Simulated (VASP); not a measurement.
A run of VASP 6.6.1 is set up as follows.

The input INCAR:

```
  ALGO = Normal
  EDIFF = 1E-6
  EDIFFG = -0.04
  ENCUT = 600
  GGA = PE
  IBRION = 2
  ISIF = 3
  ISMEAR = 0
  LASPH = True
  LCHARG = False
  LREAL = False
  LWAVE = False
  NELM = 100
  NSW = 90
  PREC = Accurate
  SIGMA = 0.1
```

KPOINTS

```
k-points
0
Gamma
  6 6 6
```

POSCAR

```
Li2Sn
1.0
   -1.9372245317      1.9372245317      6.7356818061
    1.9372245317     -1.9372245317      6.7356818061
    1.9372245317      1.9372245317     -6.7356818061
Li Sn
4 2
Direct
    0.4165000000      0.4165000000      0.0000000000
    0.1665000000      0.6665000000      0.5000000000
    0.3335000000      0.8335000000      0.5000000000
    0.5835000000      0.5835000000      0.0000000000
    0.0000000000      0.0000000000      0.0000000000
    0.7500000000      0.2500000000      0.5000000000
```

Potentials or basis: VASP PAW PBE potentials, release 64 (Li_sv, Sn_d).

The run is started by

```sh
$ cat potpaw_PBE.64/Li_sv/POTCAR potpaw_PBE.64/Sn_d/POTCAR > POTCAR
$ mpirun -np 1 vasp_std > vasp.out
```

**Question.** Estimate the band gap on the k mesh.

**Answer.** Zero (bands 20 and 21 overlap by 3.18 eV).

**Question.** What does it give for the relaxed cell?

**Answer.** a = 9.317 Å, b = 9.317 Å, c = 9.317 Å, α = 157.82°, β = 157.82°, γ = 31.57°.

**Question.** Predict the relaxed volume.

**Answer.** 19.19 Å³/atom.

Final structure:
```
Li Sn
1.0
    -1.79204    1.79204    8.96519
     1.79204   -1.79204    8.96519
     1.79204    1.79204   -8.96519
Li Sn
4 2
Cartesian
  0.0000 0.0000 7.5904
  1.7920 0.0000 3.1079
  1.7920 0.0000 5.8573
  1.7920 1.7920 1.3747
  1.7920 1.7920 -8.9652
  0.0000 1.7920 4.4826
```

Caveat: the cutoff is under 1.25 times the usual one of these potentials, so pressure, stress and relaxed cells hold a basis-set (Pulay) error; a cell axis changed by over 15 % at a fixed basis, so the end point is rough; spin-orbit coupling is left out, which moves the levels of the heavy elements.

The PBE cell relaxation behind this (6 atoms in its input) took 40 min of wall time on one MPI rank of Intel Xeon Platinum 8259CL (Skylake/Cascade Lake). The host was shared, so the time is rough.
